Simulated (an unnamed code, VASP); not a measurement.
**Two plane-wave programs on Ge**

```xyz
4
Lattice="0.0000 2.8857 5.1157 2.6305 0.0000 5.1157 2.6305 2.8857 0.0000" Properties=species:S:1:pos:R:3 pbc="T T T"
Ge    2.6305    2.8857    7.9995
Ge    2.6305    2.8857    2.2318
Ge    2.6305    1.5786    5.0157
Ge    2.6305    4.1929    5.1157
```

Alike in both runs: task single point; functional LDA; k mesh 6 × 6 × 6; no spin polarisation.

|  | VASP | unnamed code |
| --- | --- | --- |
| version | VASP 6.6.1 | unnamed code |
| potentials or method | VASP PAW LDA potentials, release 64 (Ge_d), cutoff 520 eV | plane waves, PAW |
| occupations | methfessel-paxton of order 1, width 0.1 eV | cold, width 0.1 eV |
| valence electrons in the cell | 56 | 56 |

|  | VASP | unnamed code | unnamed code less VASP |
| --- | --- | --- | --- |
| rms of the force components (eV/Å) | 0.073 | 0.073 | 0.0000 |

LDA's correlation is that of Perdew and Zunger in VASP and of Perdew and Wang (1992) in the unnamed code. Atom by atom the forces differ by 0.004 eV/Å (rms over components).

How long it took:

|  | VASP | unnamed code |
| --- | --- | --- |
| wall time | not given | 10 s |
| run on | 1 core | 1 thread |
| processor | AMD EPYC 9R14 (Zen 4) | Intel Xeon at 2.3 GHz |
| launch command | `mpirun -np 1 vasp_std > vasp.out` | not recorded |

Each run was timed once on a host shared with other jobs, which can slow it. A run may also have computed things that aren't shown. The unnamed code was a development build. These times show the scale of the cost.
